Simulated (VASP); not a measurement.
Input of a VASP 6.6.1 run:

File INCAR:

```
SYSTEM = Sm
ALGO     = Normal         ! electronic algorithm
EDIFF    = 1E-6           ! SCF threshold, eV
ENCUT    = 520            ! plane-wave cutoff, eV
GGA      = PS             ! functional
ISIF     = 2              ! what is computed and relaxed
ISMEAR   = -1             ! smearing method
ISPIN    = 2              ! spin polarisation
LASPH    = .True.         ! aspherical terms in the spheres
LCHARG   = .False.        ! write CHGCAR
LMAXMIX  = 6              ! l up to which the mixer works
LORBIT   = 11             ! projections on sites
LREAL    = .False.        ! projectors in reciprocal space
LWAVE    = .False.        ! write WAVECAR
MAGMOM   = 5 5            ! initial moments
NBANDS   = 27             ! bands
NELM     = 150            ! most SCF steps
PREC     = Accurate       ! precision mode
SIGMA    = 0.05           ! smearing width, eV
```

Contents of KPOINTS:

```
k-points
0
Gamma
  7 7 4
  0 0 0
```

The input POSCAR:

```
Sm
1.0
    3.6440000000      0.0000000000      0.0000000000
   -1.8220000000      3.1557965714      0.0000000000
    0.0000000000      0.0000000000      5.8760000000
Sm
2
Direct
    0.6666666667      0.3333333333      0.7500000000
    0.3333333333      0.6666666667      0.2500000000
```

Potentials or basis: VASP PAW PBE potentials, release 64 (Sm).

Run with:

```console
$ cat potpaw_PBE.64/Sm/POTCAR > POTCAR
$ mpirun -np 1 vasp_std > vasp.out
```

(1) What does it give for the pressure?

(2) Predict the net moment.

## Answers

(1) 0.5 GPa.

(2) 13.25 μB per cell.

Caveat: the magnetic or orbital state may not be the lowest; the PAW data sets were made with another functional, which shifts forces and pressure a little.

Cost: the PBEsol single point behind this (2 atoms in its input) took 2.5 min of wall time on one MPI rank of AMD EPYC 9R45 (Zen 5). The host was shared with other jobs, which can slow a run.
